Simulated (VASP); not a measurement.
Wanted: the native input for a VASP 6.6.1 run.

- Task: single point
- Functional: PBE
- Potentials or basis: VASP PAW PBE potentials, release 64 (C)
- Cutoff: 520 eV
- k mesh: 2 × 2 × 1
- Occupations: gaussian, width 0.02 eV
- Spin: collinear spin
- Starting moments: [0.0, 0.0, 0.0, 0.0, 0.0, 0.0, 0.0, 0.0, 0.0, 0.0, 0.0, 0.0, 0.0, 0.0, 0.0, 0.0, 0.0, 0.0, 0.13] μB
- Dipole correction: no
- Further INCAR settings: LREAL = Auto; ALGO = Normal; EDIFF = 1e-06; NBANDS = 57

The structure of C lies in POSCAR:

```
C
1.0
    7.3980000000      0.0000000000      0.0000000000
   -3.6990000000      6.4068560000      0.0000000000
    0.0000000000      0.0000000000     13.0000000000
C
19
Direct
   -0.0018181696     -0.0010721327      0.0715066154
    0.2208516297      0.1102904451      0.0743626154
    0.0002501000      0.3355147985      0.0742025385
    0.2229052308      0.4471800209      0.0715816154
    0.0002456347      0.6674866737      0.0678759231
    0.2219942111      0.7792090223      0.0696946923
    0.3280595321     -0.0020674727      0.0779824615
    0.5503416464      0.1049887808      0.1034001538
    0.3337382299      0.3351469114      0.0746016154
    0.5537595189      0.4486642122      0.0751035385
    0.3328986686      0.6671741959      0.0718940769
    0.5558762969      0.7799458892      0.0724623077
    0.6678662032     -0.0013849227      0.0814143077
    0.8871111910      0.1106430361      0.0763181538
    0.6720442863      0.3442156340      0.0972285385
    0.8938666388      0.4484997009      0.0742280000
    0.6663002347      0.6682341542      0.0697404615
    0.8885822342      0.7793082910      0.0699733846
    0.6111145439      0.2372720723      0.2014292308
```

The input as run:

INCAR

```
SYSTEM = C
PREC = Accurate ; ENCUT = 520
EDIFF = 1E-6 ; ISMEAR = 0
SIGMA = 0.02 ; LREAL = Auto
LASPH = .TRUE. ; NELM = 150
ALGO = Normal ; ISIF = 2
LWAVE = .FALSE. ; LCHARG = .TRUE.
ISPIN = 2 ; MAGMOM = 0 0 0 0 0 0 0 0 0 0 0 0 0 0 0 0 0 0 0.13
LORBIT = 11 ; GGA = PE
LELF = .TRUE. ; LVHAR = .TRUE.
NBANDS = 57
```

KPOINTS

```
Automatic mesh
0
G
  2 2 1
  0 0 0
```

Potentials or basis: VASP PAW PBE potentials, release 64 (C).

Command:

```sh
$ cat potpaw_PBE.64/C/POTCAR > POTCAR
$ mpirun -np 1 vasp_std > vasp.out
```

It gave:

* Largest force: 0.265 eV/Å
* Net moment: 0.50 μB per cell
* Site moments: C -0.00, +0.02, +0.00, +0.01, -0.01, +0.17 (each value once) μB
* Valence electrons inside the program's atomic spheres: C 2.65, 2.64, 2.66, 2.63, 2.28 (each value once)

Caveat: the k points lie up to 0.49 Å⁻¹ apart; there is no dipole correction, which matters where the two faces differ.

It took 14 min on 1 thread of Intel Xeon 8259CL, on a shared host, peak memory 0.9 GiB.
